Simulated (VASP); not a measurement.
Crystal: Pb.

```
Pb
1.0
     4.95000    0.00000    0.00000
     0.00000    4.95000    0.00000
     0.00000    0.00000    4.95000
Pb
4
Direct
  0.00000 0.00000 0.00000
  0.00000 0.50000 0.50000
  0.50000 0.00000 0.50000
  0.50000 0.50000 0.00000
```

```yaml
Program: VASP 6.6.1
Task: relaxation of volume and atoms at fixed shape
Functional: PBEsol
Potentials_or_basis: VASP PAW PBE potentials, release 64 (Pb_d)
Cutoff: 500 eV
k_mesh: 4 × 4 × 4
Occupations: gaussian, width 0.05 eV
Spin: no spin polarisation
```

At the start: pressure -1.4 GPa; volume 30.32 Å³/atom.

Where does the relaxation end?

Over 3 steps the energy falls by 3.8 meV/atom and the volume is 29.47 Å³/atom (-2.8 %); space group Fm-3m (No. 225, to 0.1 Å) before and after.

Step by step:
| step | energy change (eV) | largest force (eV/Å) | pressure (GPa) | volume (Å³) |
| --- | --- | --- | --- | --- |
| 1 | 0.0000 | 0.0000 | -1.40 | 121.29 |
| 2 | -0.0133 | 0.0000 | 0.54 | 116.71 |
| 3 | -0.0153 | 0.0000 | 0.00 | 117.88 |

Final structure:
```yaml
crystal:
  lattice:
    - [4.90318, 0.00000, 0.00000]
    - [0.00000, 4.90318, 0.00000]
    - [0.00000, 0.00000, 4.90318]
  atoms:
    - { symbol: Pb, position: [0.00000, 0.00000, 0.00000] }
    - { symbol: Pb, position: [0.00000, 0.50000, 0.50000] }
    - { symbol: Pb, position: [0.50000, 0.00000, 0.50000] }
    - { symbol: Pb, position: [0.50000, 0.50000, 0.00000] }
```

Caveat: the PAW data sets were made with another functional, which shifts forces and pressure a little.

Cost: the PBEsol cell relaxation behind this (4 atoms in its input) took 60 s on one MPI rank of Intel Xeon (Emerald Rapids). The command was `mpirun -np 1 vasp_std > vasp.out`. The host was shared with other jobs, which can slow a run.
